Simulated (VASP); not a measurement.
Write the native input for VASP 6.6.1 that does the following.

```yaml
Task: single point
Functional: PBE
Potentials_or_basis: VASP PAW PBE potentials, release 64 (H, Pb_d, N, O)
Cutoff: 520 eV
k_mesh: 7 × 7 × 5
Occupations: fermi-dirac, width 0.05 eV
Spin: no spin polarisation
Dipole_correction: no
Further_INCAR_settings: ALGO = Normal; EDIFF = 1e-06; NBANDS = 31
```

The structure of HPbNO4 lies in POSCAR:

```
HPbNO4
1.0
    4.1758539149      0.0000000000      0.0000000000
    2.0081510006      3.8137506329      0.0000000000
    2.0331222706      1.2704158487      6.2391622197
H Pb N O
1 1 1 4
Direct
    0.8914500000      0.6820200000      0.6279600000
    0.1442600000      0.9287200000      0.8835200000
    0.2567000000      0.2886100000      0.3017100000
    0.8310800000      0.6505600000      0.7840500000
    0.3869400000      0.2238000000      0.1129500000
    0.3110400000      0.0357600000      0.4585600000
    0.0772600000      0.6063300000      0.3227500000
```

These files were run (other wordings do the same):

INCAR

```
PREC = Accurate ; ENCUT = 520
EDIFF = 1E-6 ; ISMEAR = -1
SIGMA = 0.05 ; LREAL = F
LASPH = T ; NELM = 80
ALGO = Normal ; ISIF = 2
LWAVE = F ; LCHARG = T
GGA = PE ; LELF = T
LVHAR = T ; NBANDS = 31
```

KPOINTS

```
Automatic mesh
0
Gamma
  7 7 5
```

Potentials or basis: VASP PAW PBE potentials, release 64 (H, Pb_d, N, O).

Launch:

```sh
$ cat potpaw_PBE.64/H/POTCAR potpaw_PBE.64/Pb_d/POTCAR potpaw_PBE.64/N/POTCAR potpaw_PBE.64/O/POTCAR > POTCAR
$ mpirun -np 1 vasp_std > vasp.out
```

Results of the run:

* Pressure: 2.6 GPa
* Largest force: 1.004 eV/Å
* Band gap on the k mesh: 2.80 eV (least direct gap 2.83 eV)

Caveat: the standard files for N, O and F lose accuracy on very short bonds; spin-orbit coupling is left out, which moves the levels of the heavy elements; forces of over 1 eV/Å act on the atoms, so gaps and moduli don't describe the material at rest.

It took 3.1 min on 1 thread of Intel(R) Xeon(R) 6975P-C (Granite Rapids), with other jobs on the host, peak memory 0.47 GiB.
